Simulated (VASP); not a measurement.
Runs of VASP 6.6.1 on Cs. The structure is that of space group Im-3m (No. 229), or close to it. The cells are those of the table. 

```tsv
cell	k mesh	gap on the mesh (eV)	pressure (GPa)
a = 4.226 Å, angles 109.5°, 1 atom	12 × 12 × 12	none	(a)
a = 4.900 Å, angles 109.5°, 1 atom	12 × 12 × 12	none	0.5
a = 4.442 Å, angles 109.5°, 1 atom	12 × 12 × 12	none	2.0
a = 4.442 Å, angles 109.5°, 1 atom	10 × 10 × 10	none	2.0
```

Alike in all rows: task single point; level PBEsol; potentials or basis VASP PAW PBE potentials, release 64 (Cs_sv); no spin polarisation; cutoff (eV) 500; smearing gaussian 0.1 eV.

Question: Estimate the missing entries.

Answer: (a) 3.0.

Caveats: the PAW data sets were made with another functional, which shifts forces and pressure a little; spin-orbit coupling is left out, which moves the levels of the heavy elements.

A k mesh can miss the band edges, and the runs leave out spin-orbit coupling on Cs.

A gap of «none» marks levels without a gap at the run's occupations.

Run times: 4 timed runs behind this (PBEsol single point) needed 10 to 47 s of wall time each, on one MPI rank of Intel Xeon (Emerald Rapids) or Intel Xeon 8481C. Launch command: `mpirun -np 1 vasp_std > vasp.out`. The hosts were shared, so the times are rough.
